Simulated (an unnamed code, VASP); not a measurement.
**One calculation of MgO, two programs**

```xyz
2
Lattice="3.3330 0.0000 0.0000 -1.6665 2.8865 0.0000 0.0000 0.0000 28.0000" Properties=species:S:1:pos:R:3 pbc="T T T"
Mg    0.0000    1.9243   14.2145
O     1.6665    0.9622   13.7855
```

Alike in both runs: task single point; functional LDA; k mesh 9 × 9 × 1; occupations gaussian, width 0.02 eV; no spin polarisation.

|  | VASP | unnamed code |
| --- | --- | --- |
| version | VASP 6.6.1 | unnamed code |
| potentials or method | VASP PAW LDA potentials, release 64 (Mg, O) | scalar-relativistic, plane waves, PAW |
| plane-wave cutoff (eV) | 520 | 420 |
| valence electrons in the cell | 8 | 16 |

```csv
,VASP,unnamed code,unnamed code less VASP
gap on the k mesh at the Fermi level (eV),2.20,2.21,+0.017
least direct gap on the mesh (eV),2.32,2.33,+0.017
rms of the force components (eV/Å),1.351,1.330,-0.0208
```

The unnamed code warns that its potentials were made for another functional, while VASP's fit it. LDA's correlation is that of Perdew and Zunger in VASP and of Perdew and Wang (1992) in the unnamed code. Atom by atom the forces differ by 0.021 eV/Å (rms over components). VASP's potentials hold 8 valence electrons a cell and the unnamed code's 16, so a difference there can come from the potentials and not from the codes.

Time and hardware:

|  | VASP | unnamed code |
| --- | --- | --- |
| wall time | not given | 3.7 s |
| run on | 1 core | 1 thread |
| processor | Intel Xeon Platinum 8259CL (Skylake/Cascade Lake) | Intel Xeon Platinum 8488C (Sapphire Rapids) |
| launch command | `mpirun -np 1 vasp_std > vasp.out` | `dft run input.yaml --threads 1 --pin off --max-ram 3072MiB --backend cpu --events-out ev --progress --plain --runs-dir out` |

Each run was timed once on a shared host, so it is rough. A run may also have computed things that aren't shown. The unnamed code was a development build. These times show the scale of the cost.
